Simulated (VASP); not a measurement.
A run of VASP 6.6.1 is set up as follows.

File INCAR:

```
SYSTEM = TiNiC4N4
PREC = Accurate ; ENCUT = 600
EDIFF = 1E-6 ; ISMEAR = 0
SIGMA = 0.1 ; LREAL = .False.
LASPH = .True. ; NELM = 200
ALGO = Normal ; ISIF = 2
LWAVE = .False. ; LCHARG = .False.
ISPIN = 2 ; MAGMOM = -0.6 0.95 0 0 0 0 0 0 0 0
LORBIT = 11 ; LMAXMIX = 4
GGA = PE ; NBANDS = 44
GGA_COMPAT = .False.
```

File KPOINTS:

```
Automatic mesh
0
Gamma
  6 6 6
  0 0 0
```

Contents of POSCAR:

```
TiNiC4N4
1.0
    5.9248940726      0.0000000000      0.0000000000
    0.0000000000      5.9248940726      0.0000000000
    0.0000000000      0.0000000000      5.9248940726
Ti Ni C N
1 1 4 4
Direct
    0.0000000000      0.0000000000      0.0000000000
    0.5000000000      0.5000000000      0.5000000000
    0.2024069097      0.2024069097      0.2024069097
    0.2024069097      0.7975930903      0.7975930903
    0.7975930903      0.2024069097      0.7975930903
    0.7975930903      0.7975930903      0.2024069097
    0.3170152553      0.3170152553      0.3170152553
    0.3170152553      0.6829847447      0.6829847447
    0.6829847447      0.3170152553      0.6829847447
    0.6829847447      0.6829847447      0.3170152553
```

Potentials or basis: VASP PAW PBE potentials, release 64 (Ti_sv, Ni, C, N).

Launch:

```sh
$ cat potpaw_PBE.64/Ti_sv/POTCAR potpaw_PBE.64/Ni/POTCAR potpaw_PBE.64/C/POTCAR potpaw_PBE.64/N/POTCAR > POTCAR
$ mpirun -np 1 vasp_std > vasp.out
```

Task: Predict the net moment.

Result: 0.00 μB per cell.

Task: Predict the band gap on the k mesh.

Result: 0.47 eV (least direct gap 0.47 eV).

Forces in eV/Å, atoms in the order of the input:
```
Ti   0.000  0.000  0.000
Ni   0.000  0.000  0.000
C   -0.413 -0.413 -0.413
C   -0.413  0.413  0.413
C    0.413 -0.413  0.413
C    0.413  0.413 -0.413
N    0.371  0.371  0.371
N    0.371 -0.371 -0.371
N   -0.371  0.371 -0.371
N   -0.371 -0.371  0.371
```

Caveat: the moments typed at the start vanished in this run. A k mesh can miss the band edges.

The PBE single point behind this (10 atoms in its input) needed 13 min of wall time on one MPI rank of AMD EPYC 9755. The host was shared with other jobs.
